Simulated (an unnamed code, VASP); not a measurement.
One calculation of MnS, two programs

File INCAR:

```
SYSTEM = MnS
PREC = Accurate ; ENCUT = 500
EDIFF = 1E-6 ; ISMEAR = -1
SIGMA = 0.03 ; LREAL = .FALSE.
LASPH = .TRUE. ; NELM = 200
ALGO = Normal ; ISIF = 2
LWAVE = .FALSE. ; LCHARG = .TRUE.
ISPIN = 2 ; MAGMOM = 0.04 -0.04 4.92 -4.92
LORBIT = 11 ; LMAXMIX = 4
LDAU = .TRUE. ; LDAUTYPE = 2
LDAUL = -1 2 ; LDAUU = 0 3.9
LDAUJ = 0 0 ; LDAUPRINT = 1
GGA = PE ; LELF = .TRUE.
LVHAR = .TRUE. ; ISYM = 0
NBANDS = 31 ; GGA_COMPAT = .FALSE.
```

The input KPOINTS:

```
regular mesh
0
G
  4 7 6
  0 0 0
```

File POSCAR:

```
MnS
1.0
   -2.6045000000     -5.2090000000     -2.6045000000
   -2.6045000000      0.0000000000     -2.6045000000
    2.6045000000      0.0000000000     -2.6045000000
S Mn
2 2
Direct
    0.0000000000      0.5000000000      0.5000000000
    0.5000000000      0.5000000000      0.0000000000
    0.0000000000      0.0000000000      0.0000000000
    0.5000000000      0.0000000000      0.5000000000
```

Input for the unnamed code:

```yaml
crystal:
  lattice:
    - [-2.6045, -5.209, -2.6045]
    - [-2.6045, 0.0, -2.6045]
    - [2.6045, 0.0, -2.6045]
  atoms:
    - { symbol: S, position: [0.0, 0.5, 0.5] }
    - { symbol: S, position: [0.5, 0.5, 0.0] }
    - { symbol: Mn, position: [0.0, 0.0, 0.0], spin: 4.5 }
    - { symbol: Mn, position: [0.5, 0.0, 0.5], spin: -4.5 }
  symmetry: { detect: false, time_reversal: true }
magnetization:
  spin_polarized: true
hamiltonian:
  xc: pbe
  pseudopotentials: { kind: paw }
  hubbard:
    sites:
      - { site: 2, l: d, u_eff: 3.9, starting_ns: [{ spin: up, occupation_matrix: s2up }, { spin: down, occupation_matrix: s2down }] }
      - { site: 3, l: d, u_eff: 3.9, starting_ns: [{ spin: up, occupation_matrix: s3up }, { spin: down, occupation_matrix: s3down }] }
    occupation_matrices:
      s2up:
        matrix:
          - [0.999999, 0.0, 0.0, 0.0, 0.0]
          - [0.0, 0.999999, 0.0, 0.0, 0.0]
          - [0.0, 0.0, 0.999999, 0.0, 0.0]
          - [0.0, 0.0, 0.0, 0.999999, 0.0]
          - [0.0, 0.0, 0.0, 0.0, 0.999999]
      s2down:
        matrix:
          - [1.0e-06, 0.0, 0.0, 0.0, 0.0]
          - [0.0, 1.0e-06, 0.0, 0.0, 0.0]
          - [0.0, 0.0, 1.0e-06, 0.0, 0.0]
          - [0.0, 0.0, 0.0, 1.0e-06, 0.0]
          - [0.0, 0.0, 0.0, 0.0, 1.0e-06]
      s3down:
        matrix:
          - [0.999999, 0.0, 0.0, 0.0, 0.0]
          - [0.0, 0.999999, 0.0, 0.0, 0.0]
          - [0.0, 0.0, 0.999999, 0.0, 0.0]
          - [0.0, 0.0, 0.0, 0.999999, 0.0]
          - [0.0, 0.0, 0.0, 0.0, 0.999999]
      s3up:
        matrix:
          - [1.0e-06, 0.0, 0.0, 0.0, 0.0]
          - [0.0, 1.0e-06, 0.0, 0.0, 0.0]
          - [0.0, 0.0, 1.0e-06, 0.0, 0.0]
          - [0.0, 0.0, 0.0, 1.0e-06, 0.0]
          - [0.0, 0.0, 0.0, 0.0, 1.0e-06]
basis:
  ecutwfc: 420
kpoints:
  mp_grid: { grid: [4, 7, 6] }
scf:
  occupations: { method: fermi_dirac, width: 0.03 }
  lower_state_search: "off"
  max_iter: 200
output:
  forces: true
  stress: true
```

Alike in both runs: task single point; functional PBE; k mesh 4 × 7 × 6; occupations fermi-dirac, width 0.03 eV; collinear spin; Hubbard terms Mn d U = 3.9 eV.

```csv
,VASP,unnamed code
version,VASP 6.6.1,unnamed code
potentials or method,"VASP PAW PBE potentials, release 64 (S, Mn_pv)","PAW, plane waves, scalar-relativistic"
plane-wave cutoff (eV),500,420
valence electrons in the cell,38,42
```

```csv
,VASP,unnamed code,unnamed code less VASP
pressure (GPa),3.5,4.3,+0.78
net moment per atom (μB),0.00,0.00,0.000
size of the moment on the site where the two differ most (μB),4.57,4.47,-0.090
```

Site moments also hang on the region over which each program counts them. The programs project onto different local orbitals, so the same U acts differently, and such runs can settle in different states. VASP's potentials hold 38 valence electrons a cell and the unnamed code's 42, so a difference there can come from the potentials and not from the codes.
